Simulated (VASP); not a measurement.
Here is a VASP 6.6.1 calculation.

INCAR

```
ALGO = Normal
EDIFF = 1E-6
ENCUT = 500
GGA = PE
GGA_COMPAT = F
ISIF = 2
ISMEAR = 0
LASPH = T
LCHARG = F
LREAL = F
LWAVE = F
NBANDS = 17
NELM = 120
PREC = Accurate
SIGMA = 0.02
```

File KPOINTS:

```
k-points
0
Gamma
  10 10 10
```

Contents of POSCAR:

```
PbS
1.0
    0.0000000000      3.0045095376      3.0045095376
    3.0045095376      0.0000000000      3.0045095376
    3.0045095376      3.0045095376      0.0000000000
Pb S
1 1
Direct
    0.0000000000      0.0000000000      0.0000000000
    0.5000000000      0.5000000000      0.5000000000
```

Potentials or basis: VASP PAW PBE potentials, release 64 (Pb_d, S).

The run is started by

```sh
$ cat potpaw_PBE.64/Pb_d/POTCAR potpaw_PBE.64/S/POTCAR > POTCAR
$ mpirun -np 1 vasp_std > vasp.out
```

Question: Estimate the pressure.

Answer: -0.1 GPa.

Question: Estimate the band gap on the k mesh.

Answer: 0.50 eV.

Caveat: spin-orbit coupling is left out, which moves the levels of the heavy elements. A k mesh can miss the band edges.

Cost: the PBE single point behind this (2 atoms in its input) took 26 s of wall time on one MPI rank of Intel Xeon 8481C. The host was shared, so the time is rough.
